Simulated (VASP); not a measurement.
# Al24H3NO36 in VASP: a series of runs

The runs below take Al24H3NO36 through single point, with PBE+D3(BJ).

Everything below comes from runs of VASP 6.6.1. Logs are shortened: lines on timing, memory, paths and dates and some standing lists are left out, and cuts for length are marked.

### 1 The cell of the first run

The cell holds a slab with vacuum, 64 atoms: a = 9.518 Å, b = 9.518 Å, c = 21.506 Å, α = 90.00°, β = 90.00°, γ = 120.00°.

### 2 Single point, PBE+D3(BJ)

INCAR reads:

```
ALGO = Normal
EDIFF = 1E-6
ENCUT = 520
GGA = PE
GGA_COMPAT = F
ISIF = 2
ISMEAR = 0
IVDW = 12
LASPH = T
LCHARG = F
LREAL = Auto
LWAVE = F
NBANDS = 186
NELM = 120
NELMDL = -8
PREC = Accurate
SIGMA = 0.03
```

KPOINTS reads:

```
k-points
0
Gamma
  1 1 1
```

POSCAR reads:

```
Al24H3NO36
1.0
    9.5180000000      0.0000000000      0.0000000000
   -4.7590000000      8.2428300000      0.0000000000
    0.0000000000      0.0000000000     21.5063460000
Al O N H
24 36 1 3
Direct
    0.0000000000      0.0000000000      0.2169200000
    0.3351628525      0.1696137892      0.3050937970
   -0.0001798159      0.0002692925      0.3574099089
    0.3333330000      0.1666670000      0.1162450000
    0.1666670000      0.3333330000      0.1941760000
    0.1694425990      0.3349464996      0.3171681480
    0.0000000000      0.5000000000      0.2169200000
    0.3344487195      0.6648340764      0.3050921321
   -0.0002722889      0.4995515059      0.3574539636
    0.3333330000      0.6666670000      0.1162450000
    0.1666670000      0.8333330000      0.1941760000
    0.1666625742      0.8333270312      0.3177695919
    0.5000000000      0.0000000000      0.2169200000
    0.8333335723      0.1666702561      0.3059317479
    0.5004452072      0.0001738946      0.3574197726
    0.8333330000      0.1666670000      0.1162450000
    0.6666670000      0.3333330000      0.1941760000
    0.6650501987      0.3345023479      0.3171704842
    0.5000000000      0.5000000000      0.2169200000
    0.8303776942      0.6655423952      0.3050928793
    0.4999927191      0.4999953950      0.3771203378
    0.8333330000      0.6666670000      0.1162450000
    0.6666670000      0.8333330000      0.1941760000
    0.6654975897      0.8305500998      0.3171715594
    0.1531200000      0.0000000000      0.1552100000
    0.0000000000      0.1531200000      0.1552100000
    0.3468800000      0.3468800000      0.1552100000
    0.4951096878      0.1760559988      0.3594780240
    0.3277651407      0.3224030411      0.3573981111
    0.1809644822      0.0059536922      0.3587536970
    0.0102065459      0.3357644910      0.2589917265
    0.1643076451      0.1754692859      0.2583743704
    0.3207631157      0.4876914941      0.2566029923
    0.1531200000      0.5000000000      0.1552100000
    0.0000000000      0.6531200000      0.1552100000
    0.3468800000      0.8468800000      0.1552100000
    0.4946326113      0.6722267421      0.3573998903
    0.3249870975      0.8190287535      0.3587539863
    0.1809424953      0.5048863278      0.3594804141
    0.0111700484      0.8357608331      0.2587230986
    0.1642429531      0.6754245083      0.2587162354
    0.3245862860      0.9888255098      0.2587197997
    0.6531200000      0.0000000000      0.1552100000
    0.5000000000      0.1531200000      0.1552100000
    0.8468800000      0.3468800000      0.1552100000
    0.9965291927      0.1769293058      0.3589809438
    0.8230734162      0.3196071987      0.3589810445
    0.6803962337      0.0034702147      0.3589819461
    0.5123042034      0.3330708827      0.2566022965
    0.6642295323      0.1744282703      0.2589984442
    0.8245107686      0.4888278048      0.2583692271
    0.6531200000      0.5000000000      0.1552100000
    0.5000000000      0.6531200000      0.1552100000
    0.8468800000      0.8468800000      0.1552100000
    0.9940376708      0.6750021024      0.3587545617
    0.8239405413      0.8190493424      0.3594772690
    0.6775884135      0.5053626199      0.3574034837
    0.5111690315      0.8356937806      0.2583746626
    0.6669234465      0.6792353974      0.2566019167
    0.8255736045      0.9897991658      0.2589989618
    0.4997929077      0.4999157441      0.4695706724
    0.4033137599      0.5084913838      0.4857526643
    0.6047442420      0.5963077719      0.4858679741
    0.4911195515      0.3948680267      0.4858107646
```

Potentials or basis: VASP PAW PBE potentials, release 64 (Al, O, N, H).

Launch:

```bash
$ cat potpaw_PBE.64/Al/POTCAR potpaw_PBE.64/O/POTCAR potpaw_PBE.64/N/POTCAR potpaw_PBE.64/H/POTCAR > POTCAR
$ mpirun -np 1 vasp_gam > vasp.out
```

OUTCAR:

```text
EDIFF = 1E-6
   ENCUT = 520
   GGA = PE
   ISIF = 2
   ISMEAR = 0
   IVDW = 12
   LASPH = T
   LREAL = Auto
   NELM = 120
   NELMDL = -8
   PREC = Accurate
 IVDW          = 12

 ion  position               nearest neighbor table
   1  0.000  0.000  0.217-  32 1.85  60 1.85  40 1.85  25 1.97  54 1.97  26 1.97  23 2.79   5 2.79
                            11 2.79   3 3.02  20 3.35  14 3.35   2 3.35
   2  0.335  0.170  0.305-  29 1.87  28 1.90  30 1.90  49 1.93  32 1.94  42 1.95  18 2.73   6 2.74
                            12 2.79  15 2.98   3 2.98  21 3.13  19 3.32  13 3.35   1 3.35
   3  1.000  0.000  0.357-  46 1.70  30 1.70  56 1.70  60 2.66  12 2.88  24 2.89   6 2.89  14 2.96
                            20 2.98   2 2.98   1 3.02
   4  0.333  0.167  0.116-  27 1.85  25 1.85  44 1.85   5 3.22  17 3.22  11 3.22
   5  0.167  0.333  0.194-  27 1.85  26 1.85  34 1.85  33 1.99  32 2.03  31 2.05   6 2.65  19 2.79
                             1 2.79   7 2.79   4 3.22  16 3.22  10 3.22
   6  0.169  0.335  0.317-  29 1.79  39 1.81  46 1.82  33 1.95  32 1.96  31 1.97   5 2.65   8 2.73
                             2 2.74  14 2.78   9 2.89   3 2.89  21 3.01
   7  0.000  0.500  0.217-  51 1.85  31 1.85  41 1.85  34 1.97  45 1.97  35 1.97  17 2.79  11 2.79
                             5 2.79   9 3.02   8 3.35  14 3.35  20 3.35
   8  0.334  0.665  0.305-  37 1.87  39 1.90  38 1.90  33 1.93  58 1.94  41 1.95   6 2.73  24 2.74
                            12 2.79   9 2.98  15 2.98  21 3.13  19 3.32   7 3.35  13 3.35
   9  1.000  0.500  0.357-  47 1.70  55 1.70  39 1.70  31 2.66  12 2.88   6 2.89  18 2.89  14 2.96
                             8 2.98  20 2.98   7 3.02
  10  0.333  0.667  0.116-  36 1.85  34 1.85  53 1.85  11 3.22  23 3.22   5 3.22
  11  0.167  0.833  0.194-  36 1.85  35 1.85  25 1.85  41 2.04  42 2.04  40 2.04  12 2.66  13 2.79
                             7 2.79   1 2.79  10 3.22  22 3.22   4 3.22
  12  0.167  0.833  0.318-  38 1.81  30 1.81  55 1.81  41 1.96  40 1.96  42 1.96  11 2.66   8 2.79
                            20 2.79   2 2.79   3 2.88  15 2.88   9 2.88
  13  0.500  0.000  0.217-  58 1.85  50 1.85  42 1.85  43 1.97  36 1.97  44 1.97  11 2.79  17 2.79
                            23 2.79  15 3.02   2 3.35  14 3.35   8 3.35
  14  0.833  0.167  0.306-  46 1.89  47 1.89  48 1.89  50 1.93  60 1.93  31 1.93   6 2.78  18 2.78
                            24 2.78   3 2.96  15 2.96   9 2.96   7 3.35  13 3.35   1 3.35
  15  0.500  0.000  0.357-  48 1.70  38 1.70  28 1.70  50 2.66  12 2.88  18 2.89  24 2.89  14 2.96
                             2 2.98   8 2.98  13 3.02
  16  0.833  0.167  0.116-  45 1.85  43 1.85  26 1.85  17 3.22   5 3.22  23 3.22
  17  0.667  0.333  0.194-  45 1.85  44 1.85  52 1.85  49 1.99  51 2.03  50 2.05  18 2.65   7 2.79
                            13 2.79  19 2.79  16 3.22   4 3.22  22 3.22
  18  0.665  0.335  0.317-  57 1.79  28 1.81  47 1.82  49 1.95  51 1.96  50 1.97  17 2.65   2 2.73
                            20 2.74  14 2.78  15 2.89   9 2.89  21 3.01
  19  0.500  0.500  0.217-  59 1.86  49 1.86  33 1.86  52 1.97  53 1.97  27 1.97   5 2.79  23 2.79
                            17 2.79  20 3.32   8 3.32   2 3.32
  20  0.830  0.666  0.305-  57 1.87  56 1.90  55 1.90  59 1.93  51 1.94  40 1.95  24 2.73  18 2.74
                            12 2.79   3 2.98   9 2.98  21 3.13  19 3.32   1 3.35   7 3.35
  21  0.500  0.500  0.377-  57 1.72  29 1.72  37 1.72  61 1.99  18 3.01   6 3.01  24 3.01   2 3.13
                             8 3.13  20 3.13
[... 306 lines left out ...]
   LORBIT       =      0    0 simple, 1 ext, 2 COOP (PROOUT), +10 PAW based schemes
   GGA     = PE    functional components
   LHFCALC =     F    Hartree Fock is set to
   AEXX    =    0.0000 exact exchange contribution
   IVDW    =    12    specifies the selected vdW correction
   LEPSILON=     F    determine dielectric tensor
   LRPA    =     F    only Hartree local field effects (RPA)
 non-spin polarized calculation
 Gauss-broadening in eV      SIGMA  =   0.03
  energy-cutoff  :      520.00
  volume of cell :     1687.29
 maximum number of plane-waves:     22759
 NGX is ok and might be reduce to    70
   NGX = 35   NGY = 35   NGZ = 79

 number of electron     295.9999961 magnetization

 Free energy of the ion-electron system (eV)
  ---------------------------------------------------
  ext. energy  EPLUGINS =         0.00000000
  ---------------------------------------------------
  free energy    TOTEN  =      -444.34779091 eV

  energy without entropy =     -444.34779091  energy(sigma->0) =     -444.34779091

 E-fermi :  -0.5246     XC(G=0):  -4.4908

 val. band max:       -0.6811858348   @ k =   0.0000   0.0000   0.0000
 cond. band min:      -0.2560759485   @ k =   0.0000   0.0000   0.0000
 fundamental gap:      0.4251098862
 Fermi energy:        -0.5246112245

 k-point     1 :       0.0000    0.0000    0.0000
  band No.  band energies     occupation
      1     -20.0627      2.00000
      2     -19.2079      2.00000
      3     -19.2000      2.00000
      4     -19.1999      2.00000
      5     -19.1675      2.00000
      6     -18.9251      2.00000
[... 152 lines left out ...]
    159       4.2536      0.00000
    160       4.5996      0.00000
 [bands above 160 left out]

------------------------ aborting loop because EDIFF is reached ----------------------------------------

 Edisp (eV)   -9.94198

 E8    (eV) :    -3.8830

  FORCE on cell =-STRESS in cart. coord.  units (eV):
  Direction    XX          YY          ZZ          XY          YZ          ZX
  --------------------------------------------------------------------------------------
  -------------------------------------------------------------------------------------
  Total      27.62263    27.62463   -36.85840     0.00143     0.00213     0.00289
  in kB      26.22932    26.23122   -34.99923     0.00136     0.00203     0.00274
  external pressure =        5.82 kB  Pullay stress =        0.00 kB

 VOLUME and BASIS-vectors are now :
 -----------------------------------------------------------------------------
  energy-cutoff  :      520.00
  volume of cell :     1687.29
      direct lattice vectors                 reciprocal lattice vectors
     9.518000000  0.000000000  0.000000000     0.105064089  0.060658779  0.000000000
    -4.759000000  8.242830000  0.000000000     0.000000000  0.121317557  0.000000000
     0.000000000  0.000000000 21.506346000     0.000000000  0.000000000  0.046497903

 POSITION                                       TOTAL-FORCE (eV/Angst)
 -----------------------------------------------------------------------------------
      0.00000      0.00000      4.66516        -0.006386     -0.027429     -2.469132
      2.38289      1.39810      6.56145        -0.000100      0.006494      0.013891
      9.51501      0.00222      7.68658        -0.001073     -0.005057      0.035371
      2.37950      1.37381      2.50001         0.024561      0.037690      6.576651
      0.00000      2.74761      4.17602         0.040074      0.122560     -0.497488
      0.01874      2.76091      6.82113         0.004384     -0.000833      0.015564
[... 56 lines left out ...]
      2.91813      4.91526     10.44924        -0.005840     -0.011215     -0.016965
      2.79530      3.25483     10.44801        -0.006235      0.010455     -0.016537
 -----------------------------------------------------------------------------------
    total drift:                               -0.000986      0.001657     -0.034954

  FREE ENERGIE OF THE ION-ELECTRON SYSTEM (eV)
  ---------------------------------------------------
  free  energy   TOTEN  =      -454.2897729804 eV

  energy  without entropy=     -454.2897729804  energy(sigma->0) =     -454.28977298
```

It took 26 min on 1 thread of Oxide Virtual Turin-like, shared host; peak memory 1.5 GiB.

What came out:

* Free energy: -454.2898 eV
* Largest force: 6.584 eV/Å
* Dispersion energy per atom: -0.155 eV

Forces in eV/Å, atoms in the order of the input:
```
Al  -0.006 -0.027 -2.469
Al   0.000  0.006  0.014
Al  -0.001 -0.005  0.035
Al   0.025  0.038  6.577
Al   0.040  0.123 -0.497
Al   0.004 -0.001  0.016
Al   0.027  0.008 -2.467
Al   0.006 -0.003  0.014
Al   0.005  0.002  0.034
Al   0.020 -0.040  6.577
Al   0.000  0.000 -0.486
Al   0.000  0.000  0.016
Al  -0.020  0.019 -2.469
Al   0.000  0.000  0.014
Al  -0.004  0.004  0.035
Al   0.000  0.000  6.584
Al  -0.127 -0.026 -0.497
Al  -0.002  0.004  0.015
Al   0.000  0.000 -1.819
Al  -0.006 -0.003  0.014
Al   0.000  0.000  0.082
Al  -0.045  0.002  6.577
Al   0.086 -0.097 -0.497
Al  -0.003 -0.003  0.016
O    1.909  0.467 -1.203
O   -1.396  1.415 -1.212
O   -0.517 -1.971 -1.351
O   -0.013  0.021 -0.015
O   -0.004 -0.014 -0.019
O    0.027  0.004 -0.016
O    0.000  0.001  0.004
O   -0.002  0.005  0.001
O   -0.003  0.001  0.002
O    1.818  0.506 -1.304
O   -1.359  1.420 -1.203
O   -0.550 -1.887 -1.203
O   -0.010  0.011 -0.019
O   -0.010 -0.026 -0.016
O    0.025  0.000 -0.015
O    0.002 -0.003  0.002
O    0.002  0.002  0.002
O   -0.003  0.000  0.002
O    1.924  0.501 -1.212
O   -1.347  1.321 -1.304
O   -0.527 -1.917 -1.212
O   -0.014  0.025 -0.019
O   -0.015 -0.025 -0.019
O    0.029  0.000 -0.019
O    0.001 -0.003  0.002
O   -0.001  0.001  0.003
O   -0.003 -0.003  0.001
O    1.966  0.538 -1.351
O   -1.448  1.434 -1.351
O   -0.470 -1.827 -1.304
O   -0.017  0.022 -0.016
O   -0.012 -0.021 -0.015
O    0.014  0.003 -0.019
O    0.005 -0.001  0.001
O    0.002  0.002  0.002
O    0.000 -0.001  0.003
N    0.000  0.000  0.028
H    0.012  0.000 -0.017
H   -0.006 -0.011 -0.017
H   -0.006  0.010 -0.017
```

Caveat: the k points lie up to 0.76 Å⁻¹ apart; there is no dipole correction, which matters where the two faces differ.

### 3 Single point, PBE+D3(BJ)

INCAR reads:

```
SYSTEM = Al24H3NO36
ALGO = Normal ; EDIFF = 1E-6
ENCUT = 520 ; GGA = PE
GGA_COMPAT = .False. ; ISIF = 2
ISMEAR = 0 ; IVDW = 12
LASPH = .True. ; LCHARG = .False.
LREAL = Auto ; LWAVE = .False.
NBANDS = 186 ; NELM = 120
NELMDL = -8 ; PREC = Accurate
SIGMA = 0.03
```

KPOINTS reads:

```
k-points
0
Gamma
  1 1 1
  0 0 0
```

POSCAR reads:

```
Al24H3NO36
1.0
    9.5180000000      0.0000000000      0.0000000000
   -4.7590000000      8.2428300000      0.0000000000
    0.0000000000      0.0000000000     21.5063460000
Al O N H
24 36 1 3
Direct
    0.0000000000      0.0000000000      0.2169200198
    0.3351628742      0.1696138341      0.3050938081
   -0.0001797943      0.0002693250      0.3574099012
    0.3333329900      0.1666670306      0.1162449911
    0.1666670100      0.3333329694      0.1941759888
    0.1694425677      0.3349464929      0.3171681512
    0.0000000000      0.5000000000      0.2169200198
    0.3344487512      0.6648340436      0.3050921342
   -0.0002722698      0.4995514890      0.3574539813
    0.3333329900      0.6666670306      0.1162449911
    0.1666670100      0.8333329694      0.1941759888
    0.1666625668      0.8333270248      0.3177696016
    0.5000000000      0.0000000000      0.2169200198
    0.8333335771      0.1666703062      0.3059317468
    0.5004451926      0.0001738481      0.3574197588
    0.8333329900      0.1666670306      0.1162449911
    0.6666670100      0.3333329694      0.1941759888
    0.6650501871      0.3345023493      0.3171704761
    0.5000000000      0.5000000000      0.2169200198
    0.8303777434      0.6655424169      0.3050928782
    0.4999927570      0.4999953899      0.3771203625
    0.8333329900      0.6666670306      0.1162449911
    0.6666670100      0.8333329694      0.1941759888
    0.6654975587      0.8305500659      0.3171715456
    0.1531199832      0.0000000000      0.1552100017
    0.0000000005      0.1531199843      0.1552100017
    0.3468800163      0.3468800157      0.1552100017
    0.4951097594      0.1760560390      0.3594780350
    0.3277651615      0.3224029854      0.3573980908
    0.1809644320      0.0059536591      0.3587536907
    0.0102066014      0.3357645372      0.2589917413
    0.1643076932      0.1754693473      0.2583743887
    0.3207631619      0.4876914846      0.2566030045
    0.1531199832      0.5000000000      0.1552100017
    0.0000000005      0.6531199843      0.1552100017
    0.3468800163      0.8468800157      0.1552100017
    0.4946326125      0.6722267716      0.3573999042
    0.3249870734      0.8190287802      0.3587539696
    0.1809425232      0.5048863073      0.3594804064
    0.0111700499      0.8357607763      0.2587231229
    0.1642429086      0.6754244598      0.2587162412
    0.3245863464      0.9888255611      0.2587198216
    0.6531199832      0.0000000000      0.1552100017
    0.5000000005      0.1531199843      0.1552100017
    0.8468800163      0.3468800157      0.1552100017
    0.9965291507      0.1769292828      0.3589809259
    0.8230734157      0.3196072223      0.3589810189
    0.6803962520      0.0034701674      0.3589819489
    0.5123042157      0.3330709235      0.2566023071
    0.6642296051      0.1744283213      0.2589984370
    0.8245107415      0.4888277448      0.2583692274
    0.6531199832      0.5000000000      0.1552100017
    0.5000000005      0.6531199843      0.1552100017
    0.8468800163      0.8468800157      0.1552100017
    0.9940377441      0.6750021534      0.3587545741
    0.8239404851      0.8190492828      0.3594772910
    0.6775884233      0.5053626000      0.3574034845
    0.5111690310      0.8356938090      0.2583746676
    0.6669234406      0.6792354082      0.2566019351
    0.8255735534      0.9897991345      0.2589989485
    0.4997928915      0.4999156843      0.4695706560
    0.4033137714      0.5084913798      0.4857526704
    0.6047442658      0.5963078215      0.4858679852
    0.4911195555      0.3948680247      0.4858107463
```

Potentials or basis: VASP PAW PBE potentials, release 64 (Al, O, N, H).

Launch:

```bash
$ cat potpaw_PBE.64/Al/POTCAR potpaw_PBE.64/O/POTCAR potpaw_PBE.64/N/POTCAR potpaw_PBE.64/H/POTCAR > POTCAR
$ mpirun -np 1 vasp_gam > vasp.out
```

Wall time 25 min (1 thread of Oxide Virtual Turin-like, shared host); peak memory 1.5 GiB.

The run converged. Its results:

- Free energy: -454.2898 eV
- Largest force: 6.584 eV/Å
- Dispersion energy per atom: -0.155 eV

Forces in eV/Å, atoms in the order of the input:
```
Al  -0.006 -0.027 -2.469
Al   0.000  0.006  0.014
Al  -0.001 -0.005  0.035
Al   0.025  0.038  6.577
Al   0.040  0.123 -0.497
Al   0.004 -0.001  0.016
Al   0.027  0.008 -2.467
Al   0.006 -0.003  0.014
Al   0.005  0.002  0.034
Al   0.020 -0.040  6.577
Al   0.000  0.000 -0.486
Al   0.000  0.000  0.016
Al  -0.020  0.019 -2.469
Al   0.000  0.000  0.014
Al  -0.004  0.004  0.035
Al   0.000  0.000  6.584
Al  -0.127 -0.026 -0.497
Al  -0.002  0.004  0.015
Al   0.000  0.000 -1.819
Al  -0.006 -0.003  0.014
Al   0.000  0.000  0.082
Al  -0.045  0.002  6.577
Al   0.086 -0.097 -0.497
Al  -0.003 -0.003  0.016
O    1.909  0.467 -1.203
O   -1.396  1.415 -1.212
O   -0.517 -1.971 -1.351
O   -0.013  0.021 -0.015
O   -0.004 -0.014 -0.019
O    0.027  0.004 -0.016
O    0.000  0.001  0.004
O   -0.002  0.005  0.001
O   -0.003  0.001  0.002
O    1.818  0.506 -1.304
O   -1.359  1.420 -1.203
O   -0.550 -1.887 -1.203
O   -0.010  0.011 -0.019
O   -0.010 -0.026 -0.016
O    0.025  0.000 -0.015
O    0.002 -0.003  0.002
O    0.002  0.003  0.002
O   -0.003  0.000  0.002
O    1.924  0.501 -1.212
O   -1.347  1.321 -1.304
O   -0.527 -1.917 -1.212
O   -0.014  0.025 -0.019
O   -0.015 -0.025 -0.019
O    0.029  0.000 -0.019
O    0.001 -0.003  0.002
O   -0.001  0.001  0.003
O   -0.003 -0.003  0.001
O    1.966  0.538 -1.351
O   -1.448  1.434 -1.351
O   -0.470 -1.827 -1.304
O   -0.017  0.022 -0.016
O   -0.012 -0.021 -0.015
O    0.014  0.003 -0.019
O    0.005 -0.002  0.001
O    0.002  0.002  0.002
O    0.000 -0.001  0.003
N    0.000  0.000  0.028
H    0.012  0.000 -0.017
H   -0.006 -0.011 -0.017
H   -0.006  0.010 -0.017
```

Levels at points of the mesh, in eV from the Fermi level:
```csv
k point,band 145,band 146,band 147,band 148,band 149,band 150,band 151,band 152
"(0.00, 0.00, 0.00)",-0.52,-0.48,-0.16,-0.16,0.27,0.68,0.71,0.71
```

Caveat: the k points lie up to 0.76 Å⁻¹ apart; there is no dipole correction, which matters where the two faces differ.
